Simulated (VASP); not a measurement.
A run of VASP 6.6.1 is set up as follows.

File INCAR:

```
SYSTEM = Co
  ALGO = Normal
  DIPOL = 0.5 0.5 0.500
  EDIFF = 1E-6
  EFIELD = -1.5
  ENCUT = 520
  GGA = PS
  GGA_COMPAT = .False.
  IDIPOL = 3
  ISIF = 2
  ISMEAR = 0
  ISPIN = 2
  LASPH = .True.
  LCHARG = .False.
  LDIPOL = .True.
  LMAXMIX = 4
  LORBIT = 11
  LREAL = .False.
  LWAVE = .False.
  MAGMOM = 1.8 1.8 1.8 1.8 1.8
  NBANDS = 34
  NELM = 200
  NELMDL = -8
  PREC = Accurate
  SIGMA = 0.1
```

File KPOINTS:

```
k-points
0
Gamma
  15 15 1
  0 0 0
```

POSCAR

```
Co
1.0
    2.4564222521      0.0000000000      0.0000000000
   -1.2282111260      2.1273240727      0.0000000000
    0.0000000000      0.0000000000     22.9388271283
Co
5
Direct
    0.3333333333      0.6666666667      0.3269565596
    0.6666666667      0.3333333333      0.4134782798
    0.3333333333      0.6666666667      0.5000000000
    0.6666666667      0.3333333333      0.5865217202
    0.3333333333      0.6666666667      0.6730434404
```

Potentials or basis: VASP PAW PBE potentials, release 64 (Co).

The run is started by

```sh
$ cat potpaw_PBE.64/Co/POTCAR > POTCAR
$ mpirun -np 1 vasp_std > vasp.out
```

Problem. What does it give for the largest force?

Solution. 0.422 eV/Å.

Problem. Estimate the net moment.

Solution. 8.35 μB per cell.

Problem. Estimate the site moments.

Solution. Co +1.74, +1.65, +1.59, +1.75 (each value once) μB.

Forces in eV/Å, atoms in the order of the input:
```
Co   0.000  0.000  0.306
Co   0.000  0.000 -0.382
Co   0.000  0.000  0.014
Co   0.000  0.000  0.422
Co   0.000  0.000 -0.360
```

Caveat: the PAW data sets were made with another functional, which shifts forces and pressure a little.

The PBEsol single point behind this (5 atoms in its input) took 39 min (wall time) on one MPI rank of virtual AMD Turin. The host was shared with other jobs, which can slow a run.
